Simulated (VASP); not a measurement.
# GeBr (Fm-3m) in VASP: single point with PBE

Aim: the single point of GeBr with PBE.

Everything below comes from runs of VASP 6.6.1. Logs are shortened: lines on timing, memory, paths and dates and some standing lists are left out, and cuts for length are marked.

**1. The cell of the first run**

It takes space group Fm-3m (No. 225, cubic). Conventional cell: a = 5.847 Å, b = 5.847 Å, c = 5.847 Å, α = 90.00°, β = 90.00°, γ = 90.00°. Within 3.9 Å of Ge (site symmetry m-3m) lie 6 Br at 2.92 Å. Within 3.9 Å of Br (site symmetry m-3m) lie 6 Ge at 2.92 Å.

The cell was generated, and may not be a known phase.

**2. Single point, PBE**

Input file INCAR:

```
SYSTEM = GeBr
PREC = Accurate
ENCUT = 500
EDIFF = 1E-6
ISMEAR = 0
SIGMA = 0.1
LREAL = .False.
LASPH = .True.
NELM = 120
ALGO = Normal
ISIF = 2
LWAVE = .False.
LCHARG = .False.
GGA = PE
NBANDS = 18
GGA_COMPAT = .False.
```

Input file KPOINTS:

```
regular mesh
0
Gamma
  6 6 6
  0 0 0
```

Input file POSCAR:

```
GeBr
1.0
    0.0000000000      2.9235684400      2.9235684400
    2.9235684400      0.0000000000      2.9235684400
    2.9235684400      2.9235684400      0.0000000000
Ge Br
1 1
Direct
    0.0000000000      0.0000000000      0.0000000000
    0.5000000000      0.5000000000      0.5000000000
```

Potentials or basis: VASP PAW PBE potentials, release 64 (Ge_d, Br).

On the command line:

```console
cat potpaw_PBE.64/Ge_d/POTCAR potpaw_PBE.64/Br/POTCAR > POTCAR
mpirun -np 1 vasp_std > vasp.out
```

OUTCAR:

```text
SYSTEM = GeBr
   PREC = Accurate
   ENCUT = 500
   EDIFF = 1E-6
   ISMEAR = 0
   LREAL = .False.
   LASPH = .True.
   NELM = 120
   ISIF = 2
   GGA = PE

 ion  position               nearest neighbor table
   1  0.000  0.000  0.000-
   2  0.500  0.500  0.500-

  LATTYP: Found a face centered cubic cell.
 ALAT       =     5.8471368800

  Lattice vectors:

 A1 = (   0.0000000000,   2.9235684400,   2.9235684400)
 A2 = (   2.9235684400,   0.0000000000,   2.9235684400)
 A3 = (   2.9235684400,   2.9235684400,   0.0000000000)

Analysis of symmetry for initial positions (statically):
=====================================================================
 Subroutine PRICEL returns:
 Original cell was already a primitive cell.

 Routine SETGRP: Setting up the symmetry group for a
 face centered cubic supercell.

 Subroutine GETGRP returns: Found 48 space group operations
 (whereof 48 operations were pure point group operations)
 out of a pool of 48 trial point group operations.

The static configuration has the point symmetry O_h .

Analysis of symmetry for dynamics (positions and initial velocities):
=====================================================================
 Subroutine PRICEL returns:
 Original cell was already a primitive cell.

 Routine SETGRP: Setting up the symmetry group for a
 face centered cubic supercell.

 Subroutine GETGRP returns: Found 48 space group operations
 (whereof 48 operations were pure point group operations)
 out of a pool of 48 trial point group operations.

The dynamic configuration has the point symmetry O_h .

 Subroutine INISYM returns: Found 48 space group operations
 (whereof 48 operations are pure point group operations),
 and found     1 'primitive' translations

----------------------------------------------------------------------------------------

                                     Primitive cell

  volume of cell :      49.9770

  direct lattice vectors                    reciprocal lattice vectors
     0.000000000  2.923568440  2.923568440    -0.171023874  0.171023874  0.171023874
[... 68 lines left out ...]
   PREC   = accura    normal or accurate (medium, high low for compatibility)
   ISTART =      0    job   : 0-new  1-cont  2-samecut
   ICHARG =      2    charge: 1-file 2-atom 10-const
   ISPIN  =      1    spin polarized calculation?
   LNONCOLLINEAR =      F non collinear calculations
   LSORBIT =      F    spin-orbit coupling
   LASPH  =      T    aspherical Exc in radial PAW
   ENCUT  =  500.0 eV  36.75 Ry    6.06 a.u.   7.54  7.54  7.54*2*pi/ulx,y,z
   NELM   =    120;   NELMIN=  2; NELMDL= -5     # of ELM steps
   EDIFF  = 0.1E-05   stopping-criterion for ELM
   LREAL  =      F    real-space projection
   EDIFFG = 0.1E-04   stopping-criterion for IOM
   NSW    =      0    number of steps for IOM
   IBRION =     -1    ionic relax: 0-MD 1-quasi-New 2-CG
   NFREE  =      0    steps in history (QN), initial steepest desc. (CG)
   ISIF   =      2    stress and relaxation
   ISYM   =      2    0-nonsym 1-usesym 2-fastsym
   POTIM  = 0.5000    time-step for ionic-motion
   TEBEG  =    0.0;   TEEND  =   0.0 temperature during run
   PSTRESS=    0.0 pullay stress
   NELECT =      21.0000    total number of electrons
   NUPDOWN=      -1.0000    fix difference up-down
   EMIN   =  10.00;   EMAX   =-10.00  energy-range for DOS
   EFERMI =   0.00;   METHOD = LEGACY
   ISMEAR =     0;   SIGMA  =   0.10  broadening in eV -4-tet -1-fermi 0-gaus
   EFERMI_NEDOS =   21; number of points for ismear=-14 and -15
   IALGO  =     38    algorithm
   IMIX   =      4    mixing-type and parameters
     AMIX     =   0.40;   BMIX     =  1.00
     AMIX_MAG =   1.60;   BMIX_MAG =  1.00
  volume/ion in A,a.u.               =      24.99       168.63
  Fermi-wavevector in a.u.,A,eV,Ry     =   1.226191  2.317164 20.456951  1.503544
  Thomas-Fermi vector in A             =   2.361201
   LORBIT       =      0    0 simple, 1 ext, 2 COOP (PROOUT), +10 PAW based schemes
   GGA     = PE    functional components
   LHFCALC =     F    Hartree Fock is set to
   AEXX    =    0.0000 exact exchange contribution
   IVDW    =     0    specifies the selected vdW correction
   LEPSILON=     F    determine dielectric tensor
   LRPA    =     F    only Hartree local field effects (RPA)
 non-spin polarized calculation
 Gauss-broadening in eV      SIGMA  =   0.10
  energy-cutoff  :      500.00
  volume of cell :       49.98
 maximum number of plane-waves:      1303
   NGX = 15   NGY = 15   NGZ = 15

 number of electron      20.9999991 magnetization

 Free energy of the ion-electron system (eV)
  ---------------------------------------------------
  ext. energy  EPLUGINS =         0.00000000
  ---------------------------------------------------
  free energy    TOTEN  =        -5.57315670 eV

  energy without entropy =       -5.56136283  energy(sigma->0) =       -5.56725977

 E-fermi :   4.9856     XC(G=0):  -9.6087

 val. band max:        4.9798098235   @ k =   0.5000   0.0000   0.0000
 cond. band min:       4.9985174866   @ k =   0.3333   0.1667   0.0000
 fundamental gap:      0.0187076631
 Fermi energy:         4.9856011436

 k-point     1 :       0.0000    0.0000    0.0000
  band No.  band energies     occupation
      1     -20.6751      2.00000
      2     -20.6751      2.00000
      3     -20.6727      2.00000
      4     -20.6727      2.00000
      5     -20.6727      2.00000
      6     -12.4546      2.00000
[... 313 lines left out ...]
      5     -20.6685      2.00000
      6     -11.7507      2.00000
[... 10 lines left out ...]
     17      16.6927      0.00000
     18      17.2238      0.00000

------------------------ aborting loop because EDIFF is reached ----------------------------------------

  FORCE on cell =-STRESS in cart. coord.  units (eV):
  Direction    XX          YY          ZZ          XY          YZ          ZX
  --------------------------------------------------------------------------------------
  -------------------------------------------------------------------------------------
  Total        1.4422441      1.4422441      1.4422441      0.0000000      0.0000000      0.0000000
  in kB       46.2359275     46.2359275     46.2359275      0.0000000      0.0000000      0.0000000
  external PRESSURE =      46.2359275 kB  Pullay stress =       0.0000000 kB

 VOLUME and BASIS-vectors are now :
 -----------------------------------------------------------------------------
  energy-cutoff  :      500.00
  volume of cell :       49.98
      direct lattice vectors                 reciprocal lattice vectors
     0.000000000  2.923568440  2.923568440    -0.171023874  0.171023874  0.171023874
     2.923568440  0.000000000  2.923568440     0.171023874 -0.171023874  0.171023874
     2.923568440  2.923568440  0.000000000     0.171023874  0.171023874 -0.171023874

 POSITION                                       TOTAL-FORCE (eV/Angst)
 -----------------------------------------------------------------------------------
      0.00000      0.00000      0.00000         0.000000      0.000000      0.000000
      2.92357      2.92357      2.92357        -0.000000     -0.000000     -0.000000
 -----------------------------------------------------------------------------------
    total drift:                               -0.000000      0.000000      0.000000

  FREE ENERGIE OF THE ION-ELECTRON SYSTEM (eV)
  ---------------------------------------------------
  free  energy   TOTEN  =        -5.5731567031 eV

  energy  without entropy=       -5.5613628275  energy(sigma->0) =       -5.56725977
```

Wall time 13 s (1 thread of Intel Xeon 8481C, shared host); peak memory 0.17 GiB.

Results:

```
Free energy            : -5.5732 eV
Pressure               : 4.6 GPa
Band gap on the k mesh : zero (an odd number of electrons rules out a gap without spin polarisation)
```

Levels at points of the mesh, in eV from the Fermi level:
```
           k point  band 8  band 9  band 10  band 11  band 12  band 13
(0.00, 0.00, 0.00)   -4.53   -4.53    -4.53     2.50     2.50     2.50
(0.50, 0.00, 0.00)   -4.47   -4.47    -2.39    -1.33    -0.01    -0.01
(0.50, 0.50, 0.00)   -7.20   -5.66    -5.66     2.38     3.14     3.14
```

Caveat: the cell stands under pressure; an odd number of electrons without spin polarisation forces a metal; a magnetic or distorted state may lie lower.
